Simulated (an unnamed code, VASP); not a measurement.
**C: VASP beside the unnamed code**

```
C
1.0
     2.31770    0.00000    0.00000
    -1.15885    2.00719    0.00000
     0.00000    0.00000   11.67720
C
12
Direct
  0.00000 0.00000 0.18686
  0.00000 0.00000 0.68686
  0.00000 0.00000 0.31314
  0.00000 0.00000 0.81314
  0.33333 0.66667 0.52077
  0.66667 0.33333 0.02077
  0.33333 0.66667 0.97923
  0.66667 0.33333 0.47923
  0.33333 0.66667 0.64506
  0.66667 0.33333 0.14506
  0.33333 0.66667 0.85494
  0.66667 0.33333 0.35494
```

Alike in both runs: task single point; functional LDA; k mesh 12 × 12 × 2; occupations gaussian, width 0.05 eV; no spin polarisation.

|  | VASP | unnamed code |
| --- | --- | --- |
| version | VASP 6.6.1 | unnamed code |
| potentials or method | VASP PAW LDA potentials, release 64 (C), cutoff 520 eV | scalar-relativistic, plane waves, PAW |
| valence electrons in the cell | 48 | 48 |

```tsv
	VASP	unnamed code	unnamed code less VASP
gap on the k mesh at the Fermi level (eV)	5.10	5.11	+0.019
least direct gap on the mesh (eV)	5.46	5.46	-0.002
rms of the force components (eV/Å)	0.276	0.273	-0.0031
```

LDA's correlation is that of Perdew and Zunger in VASP and of Perdew and Wang (1992) in the unnamed code. Atom by atom the forces differ by 0.003 eV/Å (rms over components).

Run times:

- unnamed code: 5.2 s of wall time on 2 threads of an Arm Neoverse N1, started by `dft run input.yaml --threads 2 --pin off --max-ram 4096MiB --backend cpu --events-out ev --progress --plain --runs-dir out`.

Each run was timed once on a host shared with other jobs, which can slow it. A time includes anything else that the run computed. The unnamed code was a development build. These times show the scale of the cost.
